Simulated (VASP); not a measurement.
# Na (P6_3/mmc) in VASP: single point with PBEsol

Aim: the single point of Na with PBEsol.

All numbers are computed with VASP 6.6.1; they aren't measurements. Logs are shortened: lines on timing, memory, paths and dates and some standing lists are left out, and cuts for length are marked.

## Step 1: The cell of the first run

The structure is hexagonal, space group P6_3/mmc (No. 194). The conventional cell has a = 3.817 Å, b = 3.817 Å, c = 6.235 Å, α = 90.00°, β = 90.00°, γ = 120.00°. Na (site symmetry -6m2) has 12 Na at 3.82 Å within 5.0 Å.

This isn't the form of Na at room conditions, which is bcc.

## Step 2: Single point, PBEsol (39.33 Å³/atom)

The input, INCAR:

```
SYSTEM = Na
ALGO     = Normal         ! electronic algorithm
EDIFF    = 1E-6           ! SCF threshold, eV
ENCUT    = 500            ! plane-wave cutoff, eV
GGA      = PS             ! functional
GGA_COMPAT= .False.      
ISIF     = 2              ! what is computed and relaxed
ISMEAR   = -1             ! smearing method
LASPH    = .True.         ! aspherical terms in the spheres
LCHARG   = .False.        ! write CHGCAR
LREAL    = .False.        ! projectors in reciprocal space
LWAVE    = .False.        ! write WAVECAR
NBANDS   = 14             ! bands
NELM     = 120            ! most SCF steps
PREC     = Accurate       ! precision mode
SIGMA    = 0.05           ! smearing width, eV
```

The input, KPOINTS:

```
k-points
0
Gamma
  13 13 7
  0 0 0
```

The input, POSCAR:

```
Na
1.0
    3.8165724849      0.0000000000      0.0000000000
   -1.9082862425      3.3052487273      0.0000000000
    0.0000000000      0.0000000000      6.2349829711
Na
2
Direct
    0.3333333333      0.6666666667      0.2500000000
    0.6666666667      0.3333333333      0.7500000000
```

Potentials or basis: VASP PAW PBE potentials, release 64 (Na_pv).

The run is started by

```console
$ cat potpaw_PBE.64/Na_pv/POTCAR > POTCAR
$ mpirun -np 1 vasp_std > vasp.out
```

OUTCAR:

```text
SYSTEM = Na
   EDIFF = 1E-6
   ENCUT = 500
   GGA = PS
   ISIF = 2
   ISMEAR = -1
   LASPH = .True.
   LREAL = .False.
   NELM = 120
   PREC = Accurate

 ion  position               nearest neighbor table
   1  0.333  0.667  0.250-
   2  0.667  0.333  0.750-

  LATTYP: Found a hexagonal cell.
 ALAT       =     3.8165724849
 C/A-ratio  =     1.6336603054

  Lattice vectors:

 A1 = (   3.8165724849,   0.0000000000,   0.0000000000)
 A2 = (  -1.9082862425,   3.3052487273,   0.0000000000)
 A3 = (   0.0000000000,   0.0000000000,   6.2349829711)

Analysis of symmetry for initial positions (statically):
=====================================================================
 Subroutine PRICEL returns:
 Original cell was already a primitive cell.

 Routine SETGRP: Setting up the symmetry group for a
 hexagonal supercell.

 Subroutine GETGRP returns: Found 24 space group operations
 (whereof 12 operations were pure point group operations)
 out of a pool of 24 trial point group operations.

The static configuration has the point symmetry D_3d.
 The point group associated with its full space group is D_6h.

Analysis of symmetry for dynamics (positions and initial velocities):
=====================================================================
 Subroutine PRICEL returns:
 Original cell was already a primitive cell.

 Routine SETGRP: Setting up the symmetry group for a
 hexagonal supercell.

 Subroutine GETGRP returns: Found 24 space group operations
 (whereof 12 operations were pure point group operations)
 out of a pool of 24 trial point group operations.

The dynamic configuration has the point symmetry D_3d.
 The point group associated with its full space group is D_6h.

 Subroutine INISYM returns: Found 24 space group operations
 (whereof 12 operations are pure point group operations),
 and found     1 'primitive' translations

----------------------------------------------------------------------------------------

                                     Primitive cell

  volume of cell :      78.6526

  direct lattice vectors                    reciprocal lattice vectors
     3.816572485  0.000000000  0.000000000     0.262015199  0.151274546  0.000000000
    -1.908286243  3.305248727  0.000000000     0.000000000  0.302549092  0.000000000
     0.000000000  0.000000000  6.234982971     0.000000000  0.000000000  0.160385362

  length of vectors
     3.816572485  3.816572485  6.234982971     0.302549092  0.302549092  0.160385362

  position of ions in fractional coordinates (direct lattice)
     0.333333333  0.666666667  0.250000000
     0.666666667  0.333333333  0.750000000

  ion indices of the primitive-cell ions
   primitive index   ion index
                 1           1
                 2           2

----------------------------------------------------------------------------------------

 KPOINTS: k-points

Automatic generation of k-mesh.
 Grid dimensions read from file:
 generate k-points for:   13   13    7

 Generating k-lattice:

  Cartesian coordinates                     Fractional coordinates (reciprocal lattice)
     0.020155015  0.011636504  0.000000000     0.076923077  0.000000000  0.000000000
     0.000000000  0.023273007  0.000000000     0.000000000  0.076923077  0.000000000
     0.000000000  0.000000000  0.022912195     0.000000000  0.000000000  0.142857143

  Length of vectors
     0.023273007  0.023273007  0.022912195

  Shift w.r.t. Gamma in fractional coordinates (k-lattice)
     0.000000000  0.000000000  0.000000000

 Subroutine IBZKPT returns following result:
 ===========================================

 Found     84 irreducible k-points:

 Following reciprocal coordinates:
            Coordinates               Weight
  0.000000  0.000000  0.000000      1.000000
  0.076923 -0.000000  0.000000      6.000000
  0.153846 -0.000000  0.000000      6.000000
  0.230769 -0.000000  0.000000      6.000000
  0.307692 -0.000000  0.000000      6.000000
  0.384615 -0.000000  0.000000      6.000000
[... 16 lines left out ...]
  0.076923 -0.000000  0.142857     12.000000
  0.153846 -0.000000  0.142857     12.000000
 [... further k-points ...]
   k-points           NKPTS =     84   k-points in BZ     NKDIM =     84   number of bands    NBANDS=     14
   number of dos      NEDOS =    301   number of ions     NIONS =      2
   total plane-waves  NPLWV =  37632
   dimension x,y,z NGX =    28 NGY =   28 NGZ =   48
   dimension x,y,z NGXF=    56 NGYF=   56 NGZF=   96
   ions per type =               2
   NGX,Y,Z   is equivalent  to a cutoff of  12.20, 12.20, 12.80 a.u.
   NGXF,Y,Z  is equivalent  to a cutoff of  24.39, 24.39, 25.60 a.u.
 SYSTEM =  Na
   PREC   = accura    normal or accurate (medium, high low for compatibility)
   ISTART =      0    job   : 0-new  1-cont  2-samecut
   ICHARG =      2    charge: 1-file 2-atom 10-const
   ISPIN  =      1    spin polarized calculation?
   LNONCOLLINEAR =      F non collinear calculations
   LSORBIT =      F    spin-orbit coupling
   LASPH  =      T    aspherical Exc in radial PAW
   ENCUT  =  500.0 eV  36.75 Ry    6.06 a.u.   6.96  6.96 11.37*2*pi/ulx,y,z
   NELM   =    120;   NELMIN=  2; NELMDL= -5     # of ELM steps
   EDIFF  = 0.1E-05   stopping-criterion for ELM
   LREAL  =      F    real-space projection
   EDIFFG = 0.1E-04   stopping-criterion for IOM
   NSW    =      0    number of steps for IOM
   IBRION =     -1    ionic relax: 0-MD 1-quasi-New 2-CG
   NFREE  =      0    steps in history (QN), initial steepest desc. (CG)
   ISIF   =      2    stress and relaxation
   ISYM   =      2    0-nonsym 1-usesym 2-fastsym
   POTIM  = 0.5000    time-step for ionic-motion
   TEBEG  =    0.0;   TEEND  =   0.0 temperature during run
   PSTRESS=    0.0 pullay stress
   NELECT =      14.0000    total number of electrons
   NUPDOWN=      -1.0000    fix difference up-down
   EMIN   =  10.00;   EMAX   =-10.00  energy-range for DOS
   EFERMI =   0.00;   METHOD = LEGACY
   ISMEAR =    -1;   SIGMA  =   0.05  broadening in eV -4-tet -1-fermi 0-gaus
   EFERMI_NEDOS =   21; number of points for ismear=-14 and -15
   IALGO  =     38    algorithm
   IMIX   =      4    mixing-type and parameters
     AMIX     =   0.40;   BMIX     =  1.00
     AMIX_MAG =   1.60;   BMIX_MAG =  1.00
  volume/ion in A,a.u.               =      39.33       265.39
  Fermi-wavevector in a.u.,A,eV,Ry     =   0.920902  1.740252 11.538552  0.848060
  Thomas-Fermi vector in A             =   2.046258
   LORBIT       =      0    0 simple, 1 ext, 2 COOP (PROOUT), +10 PAW based schemes
   GGA     = PS    functional components
   LHFCALC =     F    Hartree Fock is set to
   AEXX    =    0.0000 exact exchange contribution
   IVDW    =     0    specifies the selected vdW correction
   LEPSILON=     F    determine dielectric tensor
   LRPA    =     F    only Hartree local field effects (RPA)
 non-spin polarized calculation
  energy-cutoff  :      500.00
  volume of cell :       78.65
 maximum number of plane-waves:      2015
 NGX is ok and might be reduce to    28

 number of electron      14.0000018 magnetization

 Free energy of the ion-electron system (eV)
  ---------------------------------------------------
  ext. energy  EPLUGINS =         0.00000000
  ---------------------------------------------------
  free energy    TOTEN  =        -2.79202685 eV

  energy without entropy =       -2.78392505  energy(sigma->0) =       -2.78797595

 E-fermi :   0.1355     XC(G=0):  -6.3473

 val. band max:        0.0902520500   @ k =   0.3077   0.2308   0.1429
 cond. band min:       0.1611865485   @ k =   0.1538  -0.0000   0.1429
 fundamental gap:      0.0709344985
 Fermi energy:         0.1355418752

 k-point     1 :       0.0000    0.0000    0.0000
  band No.  band energies     occupation
      1     -24.7150      2.00000
      2     -24.6910      2.00000
      3     -24.6910      2.00000
      4     -24.6869      2.00000
      5     -24.6869      2.00000
      6     -24.6865      2.00000
      7      -3.0126      2.00000
      8       0.6820      0.00004
      9       1.0513      0.00000
     10       9.7980      0.00000
     11       9.7980      0.00000
     12      10.0951      0.00000
     13      10.0951      0.00000
     14      10.2857      0.00000

 k-point     2 :       0.0769   -0.0000    0.0000
  band No.  band energies     occupation
      1     -24.7144      2.00000
      2     -24.6922      2.00000
      3     -24.6914      2.00000
      4     -24.6882      2.00000
      5     -24.6871      2.00000
      6     -24.6867      2.00000
      7      -2.9285      2.00000
      8       0.7573      0.00001
      9       1.1334      0.00000
     10       8.3074      0.00000
     11       9.1019      0.00000
     12       9.5392      0.00000
     13      10.8905      0.00000
     14      11.0170      0.00000

 k-point     3 :       0.1538   -0.0000    0.0000
  band No.  band energies     occupation
      1     -24.7129      2.00000
      2     -24.6956      2.00000
      3     -24.6924      2.00000
      4     -24.6917      2.00000
      5     -24.6878      2.00000
      6     -24.6873      2.00000
      7      -2.6772      2.00000
      8       0.9834      0.00000
      9       1.3770      0.00000
     10       6.6173      0.00000
     11       8.4085      0.00000
     12       8.6743      0.00000
     13       9.9131      0.00000
     14      10.7180      0.00000

 k-point     4 :       0.2308   -0.0000    0.0000
  band No.  band energies     occupation
      1     -24.7105      2.00000
      2     -24.7004      2.00000
      3     -24.6966      2.00000
      4     -24.6939      2.00000
      5     -24.6886      2.00000
      6     -24.6884      2.00000
      7      -2.2608      2.00000
      8       1.3608      0.00000
      9       1.7710      0.00000
     10       5.0425      0.00000
     11       7.8114      0.00000
     12       7.8504      0.00000
     13       8.3145      0.00000
     14       9.6582      0.00000

 k-point     5 :       0.3077   -0.0000    0.0000
  band No.  band energies     occupation
      1     -24.7077      2.00000
      2     -24.7056      2.00000
      3     -24.7017      2.00000
      4     -24.6954      2.00000
      5     -24.6898      2.00000
      6     -24.6896      2.00000
      7      -1.6831      2.00000
      8       1.8906      0.00000
      9       2.2606      0.00000
     10       3.6546      0.00000
     11       6.8577      0.00000
[... 276 lines left out ...]
 k-point    22 :       0.0000    0.0000    0.1429
  band No.  band energies     occupation
      1     -24.7136      2.00000
      2     -24.6908      2.00000
      3     -24.6908      2.00000
      4     -24.6879      2.00000
      5     -24.6871      2.00000
      6     -24.6871      2.00000
      7      -2.9311      2.00000
      8      -0.1562      1.99417
      9       2.0291      0.00000
     10       9.5252      0.00000
     11       9.8610      0.00000
     12       9.8610      0.00000
     13      10.1444      0.00000
     14      10.1444      0.00000

 k-point    23 :       0.0769   -0.0000    0.1429
  band No.  band energies     occupation
      1     -24.7131      2.00000
      2     -24.6920      2.00000
      3     -24.6912      2.00000
      4     -24.6891      2.00000
      5     -24.6874      2.00000
      6     -24.6873      2.00000
      7      -2.8472      2.00000
      8      -0.0767      1.97171
      9       2.1066      0.00000
     10       8.3625      0.00000
     11       9.1679      0.00000
     12       9.4678      0.00000
     13       9.8507      0.00000
     14      10.8623      0.00000

 k-point    24 :       0.1538   -0.0000    0.1429
  band No.  band energies     occupation
      1     -24.7118      2.00000
      2     -24.6953      2.00000
      3     -24.6925      2.00000
      4     -24.6922      2.00000
      5     -24.6880      2.00000
      6     -24.6879      2.00000
      7      -2.5962      2.00000
      8       0.1612      0.74903
      9       2.3367      0.00000
     10       6.6870      0.00000
     11       8.4761      0.00000
     12       8.5907      0.00000
     13       9.3640      0.00000
     14      10.3148      0.00000

 [... further k-points ...]

------------------------ aborting loop because EDIFF is reached ----------------------------------------

  FORCE on cell =-STRESS in cart. coord.  units (eV):
  Direction    XX          YY          ZZ          XY          YZ          ZX
  --------------------------------------------------------------------------------------
  -------------------------------------------------------------------------------------
  Total       -0.2710977     -0.2710977     -0.2173159      0.0000000     -0.0000000      0.0000000
  in kB       -5.5223438     -5.5223438     -4.4267925      0.0000000     -0.0000000      0.0000000
  external PRESSURE =      -5.1571600 kB  Pullay stress =       0.0000000 kB

 VOLUME and BASIS-vectors are now :
 -----------------------------------------------------------------------------
  energy-cutoff  :      500.00
  volume of cell :       78.65
      direct lattice vectors                 reciprocal lattice vectors
     3.816572485  0.000000000  0.000000000     0.262015199  0.151274546  0.000000000
    -1.908286243  3.305248727  0.000000000     0.000000000  0.302549092  0.000000000
     0.000000000  0.000000000  6.234982971     0.000000000  0.000000000  0.160385362

 POSITION                                       TOTAL-FORCE (eV/Angst)
 -----------------------------------------------------------------------------------
     -0.00000      2.20350      1.55875         0.000000     -0.000000      0.000000
      1.90829      1.10175      4.67624        -0.000000      0.000000      0.000000
 -----------------------------------------------------------------------------------
    total drift:                                0.000000     -0.000000      0.000000

  FREE ENERGIE OF THE ION-ELECTRON SYSTEM (eV)
  ---------------------------------------------------
  free  energy   TOTEN  =        -2.7920268482 eV

  energy  without entropy=       -2.7839250541  energy(sigma->0) =       -2.78797595
```

Wall time 32 s (1 thread of Intel Xeon 8481C, shared host); peak memory 0.21 GiB.

What came out:

```yaml
Free_energy: -2.7920 eV
Pressure: -0.5 GPa
Band_gap_on_the_k_mesh: zero (bands 7 and 8 overlap by 3.25 eV)
```

Stress tensor (GPa, compression positive):
```
-0.55  0.00  0.00
 0.00 -0.55  0.00
 0.00  0.00 -0.44
```

Levels at points of the mesh, in eV from the Fermi level:
```tsv
k point	band 5	band 6	band 7	band 8	band 9	band 10
(0.00, 0.00, 0.00)	-24.82	-24.82	-3.15	0.55	0.92	9.66
```

Caveat: the PAW data sets were made with another functional, which shifts forces and pressure a little.

The gap in the log of VASP goes by the Fermi energy; the results here count the filled bands.